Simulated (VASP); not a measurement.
A run of VASP 6.6.1 is set up as follows.

INCAR

```
SYSTEM = BiS7
PREC = Accurate
ENCUT = 500
EDIFF = 1E-6
ISMEAR = 0
SIGMA = 0.2
LREAL = .False.
LASPH = .True.
NELM = 120
ALGO = Normal
ISIF = 2
LWAVE = .False.
LCHARG = .False.
GGA = PE
NBANDS = 38
GGA_COMPAT = .False.
```

The input KPOINTS:

```
Automatic mesh
0
Gamma
  4 4 4
  0 0 0
```

File POSCAR:

```
BiS7
1.0
   -4.7008448504      4.7008448504      2.7889112238
    4.7008448504     -4.7008448504      2.7889112238
    4.7008448504      4.7008448504     -2.7889112238
Bi S
1 7
Direct
    0.5000000000      0.5000000000      0.0000000000
    0.5000000000      0.8033749252      0.3033749252
    0.5000000000      0.1966250748      0.6966250748
    0.8033749252      0.5000000000      0.3033749252
    0.1966250748      0.5000000000      0.6966250748
    0.0000000000      0.0000000000      0.0000000000
    0.7500000000      0.2500000000      0.5000000000
    0.2500000000      0.7500000000      0.5000000000
```

Potentials or basis: VASP PAW PBE potentials, release 64 (Bi_d, S).

Run with:

```sh
$ cat potpaw_PBE.64/Bi_d/POTCAR potpaw_PBE.64/S/POTCAR > POTCAR
$ mpirun -np 1 vasp_std > vasp.out
```

Problem. What does it give for the largest force?

Solution. 0.102 eV/Å.

Problem. Estimate the pressure.

Solution. 0.0 GPa.

Problem. What does it give for the band gap on the k mesh?

Solution. Zero (an odd number of electrons rules out a gap without spin polarisation).

Forces in eV/Å, atoms in the order of the input:
```
Bi   0.000  0.000  0.000
S    0.102  0.000  0.000
S   -0.102  0.000  0.000
S    0.000  0.102  0.000
S    0.000 -0.102  0.000
S    0.000  0.000  0.000
S    0.000  0.000  0.000
S    0.000  0.000  0.000
```

Caveat: spin-orbit coupling is left out, which moves the levels of the heavy elements; an odd number of electrons without spin polarisation forces a metal; a magnetic or distorted state may lie lower.

Run time: the PBE single point behind this (8 atoms in its input) took 2.3 min (wall time) on one MPI rank of Intel Xeon 8481C. The host was shared with other jobs, which can slow a run.
